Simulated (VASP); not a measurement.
A run of VASP 6.6.1:

File POSCAR:

```
B16P16H
1.0
   -4.5480984000      4.5480984000     -4.5480984000
    4.5480984000      4.5480984000      4.5480984000
    4.5480984000     -4.5480984000     -4.5480984000
B P H
16 16 1
Direct
    0.0003114400      0.0004847800      0.0023883100
    0.0003373600      0.2533909500      0.7495642200
    0.0007635500      0.5007158600      0.5026021400
    0.0007801600      0.7536253800      0.2497972100
    0.2532073300      0.0005197500      0.7495259400
    0.2477380900      0.2479214500      0.4971300000
    0.2566565000      0.5007305500      0.2497582100
    0.2476940400      0.7481008500     -0.0031171400
    0.5005415100      0.0009206000      0.5025857400
    0.5005450500      0.2568534000      0.2497607300
    0.5005314000      0.5007104300      0.0058676700
    0.5005593300      0.7536216200      0.7500105600
    0.7534595000      0.0009856200      0.2497749300
    0.7479108200      0.2478906900     -0.0031230200
    0.7534343200      0.5007475100      0.7499852400
    0.7443856400      0.7445736100      0.4935843800
    0.0006030200      0.0007777200      0.7497998500
    0.0005871700      0.2507431500      0.4997828400
    0.0004790200      0.5007393900      0.2497474100
    0.0005611300      0.7507270800     -0.0002285000
    0.2505780000      0.0007700000      0.4997649500
    0.2481598100      0.2483514300      0.2497348400
    0.2481777300      0.5007395000     -0.0026027000
    0.2505344300      0.7507311200      0.7497342000
    0.5005665200      0.0006687200      0.2497416500
    0.5005501200      0.2483578200     -0.0026105200
    0.5005779500      0.5007619800      0.7497151900
    0.5005416600      0.7530874100      0.5021304400
    0.7505655000      0.0007612300     -0.0002341900
    0.7505354400      0.2507253300      0.7497196200
    0.7529236400      0.5007339700      0.5021296700
    0.7529016800      0.7530943400      0.2497304400
    0.5006154500      0.5007105300      0.2498042000
```

File INCAR.step1:

```
SYSTEM = B16P16H
ALGO = Normal
EDIFF = 1E-5
ENCUT = 460
GGA = PE
GGA_COMPAT = .False.
ISIF = 2
ISMEAR = -1
LASPH = .True.
LREAL = Auto
LWAVE = .True.
NBANDS = 86
NELECT = 130.0
NELM = 120
PREC = Accurate
SIGMA = 0.01
```

Contents of INCAR.step2:

```
SYSTEM = B16P16H
AEXX = 0.1
ALGO = Normal
EDIFF = 1E-6
ENCUT = 460
GGA_COMPAT = .False.
ISIF = 2
ISMEAR = -1
ISTART = 1
LASPH = .True.
LCHARG = .True.
LELF = .True.
LHFCALC = .True.
LMIXTAU = .True.
LREAL = Auto
LVHAR = .True.
LWAVE = .False.
METAGGA = R2SCAN
NBANDS = 86
NELECT = 130.0
NELM = 120
PREC = Accurate
PRECFOCK = Fast
SIGMA = 0.01
```

File KPOINTS:

```
k-points
0
Gamma
  1 1 1
  0 0 0
```

Potentials or basis: VASP PAW PBE potentials, release 64 (B, P, H).

Run with:

```sh
$ cat potpaw_PBE.64/B/POTCAR potpaw_PBE.64/P/POTCAR potpaw_PBE.64/H/POTCAR > POTCAR
$ cp INCAR.step1 INCAR
$ mpirun -np 1 vasp_gam > vasp.out
$ cp INCAR.step2 INCAR
$ mpirun -np 1 vasp_gam > vasp.out
```

Hardware: 1 thread of Intel Xeon 8481C (shared host).

Estimate the wall time of this run.

It took 4.1 min on 1 thread of Intel Xeon 8481C (shared host), peak memory 0.53 GiB. Counts: k points 1.
